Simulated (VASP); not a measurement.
# FeO (rock salt type) (Fm-3m) in VASP: settings compared

FeO (rock salt type) is run at these levels: PBE, r2SCAN; tasks: single point.

Program: VASP 6.6.1. These are calculated values, not measurements. Logs are shortened: lines on timing, memory, paths and dates and some standing lists are left out, and cuts for length are marked.

## (1) The cell of the first run

The structure is cubic, space group Fm-3m (No. 225). The conventional cell has a = 4.092 Å, b = 4.092 Å, c = 4.092 Å, α = 90.00°, β = 90.00°, γ = 90.00°. Fe (site symmetry m-3m) has 6 O at 2.05 Å within 2.7 Å. Within 2.7 Å of O (site symmetry m-3m) lie 6 Fe at 2.05 Å.

## (2) Single point, PBE

Contents of INCAR:

```
  ALGO = Normal
  EDIFF = 1E-6
  ENCUT = 520
  GGA = PE
  ISIF = 2
  ISMEAR = -1
  LASPH = T
  LCHARG = F
  LREAL = F
  LWAVE = F
  NBANDS = 14
  NELM = 100
  PREC = Accurate
  SIGMA = 0.06122561905347299
```

Contents of KPOINTS:

```
k-points
0
Gamma
  46 46 46
```

Contents of POSCAR:

```
FeO
1.0
    0.0000000000      2.0462440999      2.0462440999
    2.0462440999      0.0000000000      2.0462440999
    2.0462440999      2.0462440999      0.0000000000
Fe O
1 1
Direct
    0.0000000000      0.0000000000      0.0000000000
    0.5000000000      0.5000000000      0.5000000000
```

Potentials or basis: VASP PAW PBE potentials, release 64 (Fe, O).

Command:

```bash
> cat potpaw_PBE.64/Fe/POTCAR potpaw_PBE.64/O/POTCAR > POTCAR
> mpirun -np 1 vasp_std > vasp.out
```

OUTCAR:

```text
EDIFF = 1E-6
   ENCUT = 520
   GGA = PE
   ISIF = 2
   ISMEAR = -1
   LASPH = T
   LREAL = F
   NELM = 100
   PREC = Accurate

 ion  position               nearest neighbor table
   1  0.000  0.000  0.000-   2 2.05   2 2.05   2 2.05   2 2.05   2 2.05   2 2.05
   2  0.500  0.500  0.500-   1 2.05   1 2.05   1 2.05   1 2.05   1 2.05   1 2.05

  LATTYP: Found a face centered cubic cell.
 ALAT       =     4.0924881998

  Lattice vectors:

 A1 = (   0.0000000000,   2.0462440999,   2.0462440999)
 A2 = (   2.0462440999,   0.0000000000,   2.0462440999)
 A3 = (   2.0462440999,   2.0462440999,   0.0000000000)

Analysis of symmetry for initial positions (statically):
=====================================================================
 Subroutine PRICEL returns:
 Original cell was already a primitive cell.

 Routine SETGRP: Setting up the symmetry group for a
 face centered cubic supercell.

 Subroutine GETGRP returns: Found 48 space group operations
 (whereof 48 operations were pure point group operations)
 out of a pool of 48 trial point group operations.

The static configuration has the point symmetry O_h .

Analysis of symmetry for dynamics (positions and initial velocities):
=====================================================================
 Subroutine PRICEL returns:
 Original cell was already a primitive cell.

 Routine SETGRP: Setting up the symmetry group for a
 face centered cubic supercell.

 Subroutine GETGRP returns: Found 48 space group operations
 (whereof 48 operations were pure point group operations)
 out of a pool of 48 trial point group operations.

The dynamic configuration has the point symmetry O_h .

 Subroutine INISYM returns: Found 48 space group operations
 (whereof 48 operations are pure point group operations),
 and found     1 'primitive' translations

----------------------------------------------------------------------------------------

                                     Primitive cell

  volume of cell :      17.1357

  direct lattice vectors                    reciprocal lattice vectors
     0.000000000  2.046244100  2.046244100    -0.244350124  0.244350124  0.244350124
     2.046244100  0.000000000  2.046244100     0.244350124 -0.244350124  0.244350124
     2.046244100  2.046244100  0.000000000     0.244350124  0.244350124 -0.244350124

[... 84 lines left out ...]
   LREAL  =      F    real-space projection
   EDIFFG = 0.1E-04   stopping-criterion for IOM
   NSW    =      0    number of steps for IOM
   IBRION =     -1    ionic relax: 0-MD 1-quasi-New 2-CG
   NFREE  =      0    steps in history (QN), initial steepest desc. (CG)
   ISIF   =      2    stress and relaxation
   ISYM   =      2    0-nonsym 1-usesym 2-fastsym
   POTIM  = 0.5000    time-step for ionic-motion
   TEBEG  =    0.0;   TEEND  =   0.0 temperature during run
   PSTRESS=    0.0 pullay stress
   NELECT =      14.0000    total number of electrons
   NUPDOWN=      -1.0000    fix difference up-down
   EMIN   =  10.00;   EMAX   =-10.00  energy-range for DOS
   EFERMI =   0.00;   METHOD = LEGACY
   ISMEAR =    -1;   SIGMA  =   0.06  broadening in eV -4-tet -1-fermi 0-gaus
   EFERMI_NEDOS =   21; number of points for ismear=-14 and -15
   IALGO  =     38    algorithm
   IMIX   =      4    mixing-type and parameters
     AMIX     =   0.40;   BMIX     =  1.00
     AMIX_MAG =   1.60;   BMIX_MAG =  1.00
  volume/ion in A,a.u.               =       8.57        57.82
  Fermi-wavevector in a.u.,A,eV,Ry     =   1.530442  2.892115 31.868263  2.342251
  Thomas-Fermi vector in A             =   2.637924
   LORBIT       =      0    0 simple, 1 ext, 2 COOP (PROOUT), +10 PAW based schemes
   GGA     = PE    functional components
   LHFCALC =     F    Hartree Fock is set to
   AEXX    =    0.0000 exact exchange contribution
   IVDW    =     0    specifies the selected vdW correction
   LEPSILON=     F    determine dielectric tensor
   LRPA    =     F    only Hartree local field effects (RPA)
 non-spin polarized calculation
  energy-cutoff  :      520.00
  volume of cell :       17.14
 maximum number of plane-waves:       483
 NGX is ok and might be reduce to    24
   NGX = 11   NGY = 11   NGZ = 11

 number of electron      13.9999996 magnetization

 Free energy of the ion-electron system (eV)
  ---------------------------------------------------
  ext. energy  EPLUGINS =         0.00000000
  ---------------------------------------------------
  free energy    TOTEN  =       -13.81545899 eV

  energy without entropy =      -13.74901146  energy(sigma->0) =      -13.78223523

 E-fermi :   7.4140     XC(G=0): -13.1176

 val. band max:        7.4139549954   @ k =   0.4565   0.3478   0.0435
 cond. band min:       7.4140379970   @ k =  -0.3696   0.3913   0.1957
 fundamental gap:      0.0000830016
 Fermi energy:         7.4139969897

 k-point     1 :       0.0000    0.0000    0.0000
  band No.  band energies     occupation
      1     -14.4746      2.00000
      2       3.1207      2.00000
      3       3.1207      2.00000
      4       3.1207      2.00000
      5       5.7203      2.00000
      6       5.7205      2.00000
      7       5.7206      2.00000
      8       6.3491      2.00000
      9       6.3494      2.00000
     10       9.2847      0.00000
     11      24.1272      0.00000
     12      26.9627      0.00000
     13      26.9627      0.00000
     14      26.9628      0.00000
[... 377 lines left out ...]
      1     -12.9677      2.00000
      2      -2.0453      2.00000
      3       0.7333      2.00000
      4       0.7334      2.00000
      5       7.0202      1.99678
      6       7.0204      1.99678
      7       7.3362      1.56165
      8       9.5719      0.00000
      9       9.5720      0.00000
     10      12.7462      0.00000
     11      18.2691      0.00000
     12      22.1892      0.00000
     13      22.1892      0.00000
     14      30.4509      0.00000

 [... further k-points ...]
[... 5 lines left out ...]
  --------------------------------------------------------------------------------------
  -------------------------------------------------------------------------------------
  Total        0.1344962      0.1344962      0.1344962      0.0000000      0.0000000     -0.0000000
  in kB       12.5752942     12.5752942     12.5752942      0.0000000      0.0000000     -0.0000000
  external PRESSURE =      12.5752942 kB  Pullay stress =       0.0000000 kB

 VOLUME and BASIS-vectors are now :
 -----------------------------------------------------------------------------
  energy-cutoff  :      520.00
  volume of cell :       17.14
      direct lattice vectors                 reciprocal lattice vectors
     0.000000000  2.046244100  2.046244100    -0.244350124  0.244350124  0.244350124
     2.046244100  0.000000000  2.046244100     0.244350124 -0.244350124  0.244350124
     2.046244100  2.046244100  0.000000000     0.244350124  0.244350124 -0.244350124

 POSITION                                       TOTAL-FORCE (eV/Angst)
 -----------------------------------------------------------------------------------
      0.00000      0.00000      0.00000        -0.000000     -0.000000     -0.000000
      2.04624      2.04624      2.04624         0.000000      0.000000      0.000000
 -----------------------------------------------------------------------------------
    total drift:                                0.000000     -0.000000     -0.000000

  FREE ENERGIE OF THE ION-ELECTRON SYSTEM (eV)
  ---------------------------------------------------
  free  energy   TOTEN  =       -13.8154589939 eV

  energy  without entropy=      -13.7490114615  energy(sigma->0) =      -13.78223523
```

OSZICAR:

```text
N       E                     dE             d eps       ncg     rms          rms(c)
DAV:   1     0.694381716019E+02    0.69438E+02   -0.74245E+03 73650   0.125E+03
DAV:   2    -0.119987523554E+02   -0.81437E+02   -0.71629E+02 74668   0.244E+02
DAV:   3    -0.159764470449E+02   -0.39777E+01   -0.38344E+01 77210   0.596E+01
DAV:   4    -0.160087769362E+02   -0.32330E-01   -0.32314E-01 76616   0.525E+00
DAV:   5    -0.160090845365E+02   -0.30760E-03   -0.30760E-03 79364   0.545E-01    0.150E+01
DAV:   6    -0.150194305675E+02    0.98965E+00   -0.15780E+01 72036   0.646E+01    0.136E+01
DAV:   7    -0.138317777074E+02    0.11877E+01   -0.68475E+00 71212   0.469E+01    0.594E+00
DAV:   8    -0.138224011647E+02    0.93765E-02   -0.41157E-01 78014   0.103E+01    0.141E+00
DAV:   9    -0.138161099469E+02    0.62912E-02   -0.32750E-02 89914   0.307E+00    0.326E-01
DAV:  10    -0.138157367883E+02    0.37316E-03   -0.87132E-03 82312   0.170E+00    0.185E-01
DAV:  11    -0.138154567591E+02    0.28003E-03   -0.13284E-03 89272   0.627E-01    0.159E-02
DAV:  12    -0.138154643820E+02   -0.76229E-05   -0.44374E-05 76086   0.764E-02    0.191E-02
DAV:  13    -0.138154592784E+02    0.51036E-05   -0.19720E-05101500   0.667E-02    0.471E-03
DAV:  14    -0.138154589939E+02    0.28444E-06   -0.75554E-07 38734   0.917E-03
   1 F= -.13815459E+02 E0= -.13782235E+02  d E =-.664475E-01
```

stdout:

```text
POSCAR found type information on POSCAR FeO
 POSCAR found :  2 types and       2 ions
 scaLAPACK will be used
 LDA part: xc-table for (Slater+PW92), standard interpolation
 POSCAR, INCAR and KPOINTS ok, starting setup
 FFT: planning ... GRIDC
 FFT: planning ... GRID_SOFT
 FFT: planning ... GRID
 WAVECAR not read
 entering main loop
```

It took 7.7 min on 1 thread of AMD EPYC 9R14 (Zen 4), shared host; peak memory 0.65 GiB.

What came out:

```yaml
Free_energy: -13.8155 eV
Pressure: 1.3 GPa
Band_gap_on_the_k_mesh: zero (bands 7 and 8 overlap by 1.09 eV)
```

Levels at points of the mesh, in eV from the Fermi level:
```tsv
k point	band 5	band 6	band 7	band 8	band 9	band 10
(0.00, 0.00, 0.00)	-1.69	-1.69	-1.69	-1.06	-1.06	1.87
(0.50, 0.00, 0.00)	-0.39	-0.39	-0.08	2.16	2.16	5.33
(0.50, 0.50, 0.00)	-3.23	-0.45	0.03	0.03	0.29	7.81
```

Caveat: the run has no spin polarisation; semilocal functionals often make such compounds metallic where correlation or magnetic order opens a gap, which also shifts bond lengths.

## (3) Single point, PBE

This run uses another cell than the first one, of 8.74 Å³/atom.

INCAR is that of step 2.

KPOINTS is that of step 2.

Contents of POSCAR:

```
FeO
1.0
    0.0000000000      2.0597957803      2.0597957803
    2.0597957803      0.0000000000      2.0597957803
    2.0597957803      2.0597957803      0.0000000000
Fe O
1 1
Direct
    0.0000000000      0.0000000000      0.0000000000
    0.5000000000      0.5000000000      0.5000000000
```

Potentials or basis: VASP PAW PBE potentials, release 64 (Fe, O).

Command:

```bash
> cat potpaw_PBE.64/Fe/POTCAR potpaw_PBE.64/O/POTCAR > POTCAR
> mpirun -np 1 vasp_std > vasp.out
```

Run time: 8.1 min. Hardware: 1 thread of AMD EPYC 9R14 (Zen 4), shared host; peak memory 0.66 GiB.

It converged, with:

```yaml
Free_energy: -13.8135 eV
Pressure: -3.4 GPa
Band_gap_on_the_k_mesh: zero (bands 7 and 8 overlap by 1.05 eV)
```

Levels at points of the mesh, in eV from the Fermi level:
```tsv
k point	band 4	band 5	band 6	band 7	band 8	band 9	band 10	band 11
(0.00, 0.00, 0.00)	-4.20	-1.63	-1.63	-1.63	-1.03	-1.03	1.75	16.66
(0.50, 0.00, 0.00)	-6.53	-0.38	-0.38	-0.08	2.10	2.10	5.28	10.65
(0.50, 0.50, 0.00)	-5.43	-3.12	-0.43	0.03	0.03	0.26	7.65	10.22
```

Caveat: the cell stands under tension; the run has no spin polarisation; semilocal functionals often make such compounds metallic where correlation or magnetic order opens a gap, which also shifts bond lengths.

## (4) Single point, r2SCAN

This run uses another cell than the first one, of 7.88 Å³/atom.

Contents of POSCAR:

```
FeO
1.0
    0.0000000000      1.9901541473      1.9901541473
    1.9901541473      0.0000000000      1.9901541473
    1.9901541473      1.9901541473      0.0000000000
Fe O
1 1
Direct
    0.0000000000      0.0000000000      0.0000000000
    0.5000000000      0.5000000000      0.5000000000
```

Contents of INCAR.step1:

```
  PREC = Accurate
  ENCUT = 520
  ISMEAR = -1
  SIGMA = 0.1
  LREAL = False
  LASPH = True
  NELM = 80
  NBANDS = 14
  GGA = PE
  ALGO = Normal
  EDIFF = 1E-4
  LWAVE = True
  LCHARG = False
```

Contents of INCAR.step2:

```
  PREC = Accurate
  ENCUT = 520
  EDIFF = 1E-6
  ISMEAR = -1
  SIGMA = 0.1
  LREAL = False
  LASPH = True
  NELM = 80
  ALGO = Normal
  ISIF = 2
  LWAVE = False
  LCHARG = False
  METAGGA = R2SCAN
  LMIXTAU = True
  NBANDS = 14
  ISTART = 1
```

Contents of KPOINTS:

```
regular mesh
0
Gamma
  14 14 14
```

Command:

```bash
> cat potpaw_PBE.64/Fe/POTCAR potpaw_PBE.64/O/POTCAR > POTCAR
> cp INCAR.step1 INCAR
> mpirun -np 1 vasp_std > vasp.out
> cp INCAR.step2 INCAR
> mpirun -np 1 vasp_std > vasp.out
```

Wall time 33 s (1 thread of Intel Xeon 6975P-C (Granite Rapids), shared host); peak memory 0.16 GiB.

It converged, with:

```yaml
Free_energy: -21.2966 eV
Pressure: 25.1 GPa
Band_gap_on_the_k_mesh: zero (bands 7 and 8 overlap by 0.20 eV)
```

Levels at points of the mesh, in eV from the Fermi level:
```csv
k point,band 3,band 4,band 5,band 6,band 7,band 8,band 9,band 10,band 11,band 12
"(0.00, 0.00, 0.00)",-4.76,-4.76,-2.18,-2.18,-2.18,-0.44,-0.44,3.14,18.06,21.14
"(0.50, 0.00, 0.00)",-7.40,-7.40,-0.67,-0.67,-0.26,3.22,3.22,6.31,12.77,16.33
"(0.50, 0.50, 0.00)",-6.14,-6.14,-3.86,-0.25,-0.25,0.30,1.30,9.31,12.05,14.22
```

Caveat: the cell stands under pressure; the PAW data sets were made with another functional, which shifts forces and pressure a little; the run has no spin polarisation; semilocal functionals often make such compounds metallic where correlation or magnetic order opens a gap, which also shifts bond lengths. Spin polarisation is off, so any magnetic state and its effect on volume and gap are missing.

## (5) Single point, r2SCAN

This run uses another cell than the first one, of 8.14 Å³/atom.

Contents of POSCAR:

```
FeO
1.0
    0.0000000000      2.0115552952      2.0115552952
    2.0115552952      0.0000000000      2.0115552952
    2.0115552952      2.0115552952      0.0000000000
Fe O
1 1
Direct
    0.0000000000      0.0000000000      0.0000000000
    0.5000000000      0.5000000000      0.5000000000
```

Contents of INCAR.step1:

```
SYSTEM = FeO
PREC = Accurate
ENCUT = 520
ISMEAR = -1
SIGMA = 0.1
LREAL = .FALSE.
LASPH = .TRUE.
NELM = 60
NBANDS = 14
GGA = PE
ALGO = Normal
EDIFF = 1E-4
LWAVE = .TRUE.
LCHARG = .FALSE.
```

Contents of INCAR.step2:

```
SYSTEM = FeO
PREC = Accurate
ENCUT = 520
EDIFF = 1E-7
ISMEAR = -1
SIGMA = 0.1
LREAL = .FALSE.
LASPH = .TRUE.
NELM = 60
ALGO = Normal
ISIF = 2
LWAVE = .FALSE.
LCHARG = .TRUE.
METAGGA = R2SCAN
LMIXTAU = .TRUE.
LELF = .TRUE.
LVHAR = .TRUE.
NBANDS = 14
ISTART = 1
```

Contents of KPOINTS:

```
Automatic mesh
0
G
  14 14 14
  0 0 0
```

Command:

```bash
> cat potpaw_PBE.64/Fe/POTCAR potpaw_PBE.64/O/POTCAR > POTCAR
> cp INCAR.step1 INCAR
> mpirun -np 1 vasp_std > vasp.out
> cp INCAR.step2 INCAR
> mpirun -np 1 vasp_std > vasp.out
```

Run time: 38 s. Hardware: 1 thread of Intel Xeon 6975P-C (Granite Rapids), shared host; peak memory 0.16 GiB.

Results (log left out):

| Quantity | Value |
| --- | --- |
| Free energy | -21.3599 eV |
| Pressure | 14.2 GPa |
| Band gap on the k mesh | zero (bands 7 and 8 overlap by 0.11 eV) |

Levels at points of the mesh, in eV from the Fermi level:
| k point | band 3 | band 4 | band 5 | band 6 | band 7 | band 8 | band 9 | band 10 | band 11 | band 12 |
| --- | --- | --- | --- | --- | --- | --- | --- | --- | --- | --- |
| (0.00, 0.00, 0.00) | -4.60 | -4.60 | -2.09 | -2.09 | -2.09 | -0.37 | -0.37 | 2.89 | 17.94 | 20.82 |
| (0.50, 0.00, 0.00) | -7.13 | -7.13 | -0.66 | -0.66 | -0.28 | 3.11 | 3.11 | 6.21 | 12.39 | 16.07 |
| (0.50, 0.50, 0.00) | -5.94 | -5.94 | -3.68 | -0.27 | -0.27 | 0.33 | 1.23 | 9.00 | 11.79 | 13.99 |

Caveat: the cell stands under pressure; the PAW data sets were made with another functional, which shifts forces and pressure a little; the run has no spin polarisation; semilocal functionals often make such compounds metallic where correlation or magnetic order opens a gap, which also shifts bond lengths.

## (6) Summary

| level | cell | k mesh | smearing | gap on the mesh (eV) | pressure (GPa) |
| --- | --- | --- | --- | --- | --- |
| PBE | a = 2.894 Å, angles 60.0°, 2 atoms | 46 × 46 × 46 | fermi-dirac 0.0612256 eV | none | 1.3 |
| PBE | a = 2.913 Å, angles 60.0°, 2 atoms | 46 × 46 × 46 | fermi-dirac 0.0612256 eV | none | -3.4 |
| r2SCAN | a = 2.815 Å, angles 60.0°, 2 atoms | 14 × 14 × 14 | fermi-dirac 0.1 eV | none | 25.1 |
| r2SCAN | a = 2.845 Å, angles 60.0°, 2 atoms | 14 × 14 × 14 | fermi-dirac 0.1 eV | none | 14.2 |

Alike in all rows: task single point; potentials or basis VASP PAW PBE potentials, release 64 (Fe, O); no spin polarisation; cutoff (eV) 520.

Caveats: the run has no spin polarisation; semilocal functionals often make such compounds metallic where correlation or magnetic order opens a gap, which also shifts bond lengths; the cell stands under pressure (at least some runs); the PAW data sets were made with another functional, which shifts forces and pressure a little (at least some runs); the cell stands under tension (at least some runs).

Total energies depend on the potentials used, so only differences within one code and one set of settings carry meaning.

The gap in the log of VASP goes by the Fermi energy; the results here count the filled bands.